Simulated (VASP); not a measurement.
# Al3BP4: single point with PBE

Al3BP4:

```
Al B P
1.0
     5.65099    0.00000    0.00000
    -2.82550    4.89390    0.00000
     0.00000    0.00000    6.05825
Al B P
3 1 4
Cartesian
  2.8191 0.0000 0.0000
  -1.4096 2.4414 0.0000
  1.4159 2.4525 0.0000
  0.0000 0.0000 3.0291
  0.0000 3.2626 1.8167
  0.0000 3.2626 4.2415
  2.8255 1.6313 4.2415
  2.8255 1.6313 1.8167
```

The cell was generated, and may not be a known phase.

* Program: VASP 6.6.1
* Task: single point
* Functional: PBE
* Potentials or basis: VASP PAW PBE potentials, release 64 (Al, B, P)
* Cutoff: 500 eV
* k mesh: 4 × 4 × 3
* Occupations: gaussian, width 0.2 eV
* Spin: no spin polarisation
* Dipole correction: no
* Further INCAR settings: ALGO = Normal; EDIFF = 1e-06; NBANDS = 26

* Pressure: 0.3 GPa
* Largest force: 0.034 eV/Å
* Band gap on the k mesh: zero (bands 16 and 17 overlap by 0.88 eV)

Forces on the atoms (eV/Å):
```
Al   0.001  0.000  0.000
Al  -0.001  0.001  0.000
Al  -0.001 -0.001  0.000
B    0.000  0.000  0.000
P    0.000  0.000  0.034
P    0.000  0.000 -0.034
P    0.000  0.000 -0.034
P    0.000  0.000  0.034
```

Stress tensor (GPa, compression positive):
```
 0.56  0.00  0.00
 0.00  0.56  0.00
 0.00  0.00 -0.17
```

Levels at points of the mesh, in eV from the Fermi level:
```
           k point  band 13  band 14  band 15  band 16  band 17  band 18  band 19  band 20
(0.00, 0.00, 0.00)    -2.81     0.09     0.09     0.54     0.65     0.65     0.80     0.80
(0.50, 0.00, 0.00)    -1.13    -0.54    -0.01     0.04     1.04     1.08     1.11     1.23
```

It took 58 s on 1 thread of Intel Xeon 8481C, on a shared host, peak memory 0.28 GiB.
